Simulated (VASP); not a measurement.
Here is a VASP 6.6.1 calculation.

The input INCAR:

```
ALGO     = Normal         # electronic algorithm
EDIFF    = 1E-6           # SCF threshold, eV
ENCUT    = 520            # plane-wave cutoff, eV
GGA      = PS             # functional
ISIF     = 2              # what is computed and relaxed
ISMEAR   = 0              # smearing method
ISPIN    = 2              # spin polarisation
LASPH    = True           # aspherical terms in the spheres
LCHARG   = False          # write CHGCAR
LMAXMIX  = 6              # l up to which the mixer works
LORBIT   = 11             # projections on sites
LREAL    = False          # projectors in reciprocal space
LWAVE    = False          # write WAVECAR
MAGMOM   = 0.05 0 0       # initial moments
NBANDS   = 30             # bands
NELM     = 150            # most SCF steps
PREC     = Accurate       # precision mode
SIGMA    = 0.05           # smearing width, eV
```

File KPOINTS:

```
k-points
0
Gamma
  6 6 4
```

The input POSCAR:

```
PaCuGe
1.0
    4.1075062599      0.0000000000      0.0000000000
   -2.0537531300      3.5572047672      0.0000000000
    0.0000000000      0.0000000000      3.9422367063
Pa Cu Ge
1 1 1
Direct
    0.0000000000      0.0000000000      0.0000000000
    0.6666666667      0.3333333333      0.5000000000
    0.3333333333      0.6666666667      0.5000000000
```

Potentials or basis: VASP PAW PBE potentials, release 64 (Pa, Cu, Ge_d).

The run is started by

```console
$ cat potpaw_PBE.64/Pa/POTCAR potpaw_PBE.64/Cu/POTCAR potpaw_PBE.64/Ge_d/POTCAR > POTCAR
$ mpirun -np 1 vasp_std > vasp.out
```

**Question.** Predict the pressure.

**Answer.** -4.8 GPa.

**Question.** Predict the band gap on the k mesh.

**Answer.** Zero (filled and empty bands overlap).

**Question.** What does it give for the net moment?

**Answer.** 0.00 μB per cell.

Stress tensor (GPa, compression positive):
```
-4.69  0.00  0.00
 0.00 -4.69  0.00
 0.00  0.00 -4.90
```

Caveat: the k points lie up to 0.40 Å⁻¹ apart; the PAW data sets were made with another functional, which shifts forces and pressure a little; spin-orbit coupling is left out, which moves the levels of the heavy elements.

Run time: the PBEsol single point behind this (3 atoms in its input) took 92 s of wall time on one MPI rank of Intel Xeon Platinum 8488C (Sapphire Rapids). The host was shared, so the time is rough.
